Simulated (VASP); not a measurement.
Runs of VASP 6.6.1 on Pb. The structure is that of space group Fd-3m (No. 227), or close to it. The cells are those of the table. This isn't the form of Pb at room conditions, which is fcc.

```csv
task,level,potentials or basis,spin,cell,cutoff (eV),gap on the mesh (eV),pressure (GPa)
single point,PBE,"VASP PAW PBE potentials, release 64 (Pb_d)","non-collinear, zero start, SOC","a = 4.989 Å, angles 60.0°, 2 atoms",520,-,0.4
single point,PBE,"VASP PAW PBE potentials, release 64 (Pb_d)",off,"a = 4.989 Å, angles 60.0°, 2 atoms",520,none,0.0
electric field gradients,PBE,"VASP PAW PBE potentials, release 64 (Pb_d)",off,"a = 4.989 Å, angles 60.0°, 2 atoms",400,none,0.0
relaxation of cell and atoms,PBE,"VASP PAW PBE potentials, release 64 (Pb_d)",off,"relaxed from a = 4.553 Å, angles 60.0°, 2 atoms",600,none,0.0
single point,LDA,"VASP PAW LDA potentials, release 64 (Pb_d)",off,"a = 5.055 Å, angles 60.0°, 2 atoms",500,none,-3.4
single point,PBEsol,"VASP PAW PBE potentials, release 64 (Pb_d)",off,"a = 4.989 Å, angles 60.0°, 2 atoms",500,none,-1.7
electric field gradients,LDA,"VASP PAW LDA potentials, release 64 (Pb_d)",off,"a = 4.989 Å, angles 60.0°, 2 atoms",400,none,(a)
```

Alike in all rows: k mesh 9 × 9 × 9; smearing fermi-dirac 0.05 eV.

Estimate the missing entries.

(a) -2.7.

Caveats: spin-orbit coupling is left out, which moves the levels of the heavy elements (at least some runs); the cell stands under tension (at least some runs); the PAW data sets were made with another functional, which shifts forces and pressure a little (at least some runs).

A k mesh can miss the band edges, and rows without SOC leave out spin-orbit coupling on Pb.

A gap of «none» marks levels without a gap at the run's occupations.

Run times: 7 timed runs behind this (inputs of 2 atoms) needed 35 s to 3.5 min of wall time each (median 54 s), on one MPI rank of various Intel Xeon processors. For example: PBE single point, 35 s; LDA single point, 36 s; PBEsol single point, 56 s; PBE cell relaxation, 66 s; PBE single point with spin-orbit coupling, 3.5 min. Launch command of the longest: `mpirun -np 1 vasp_ncl > vasp.out`. Each time covers all that its run computed. The hosts were shared with other jobs.
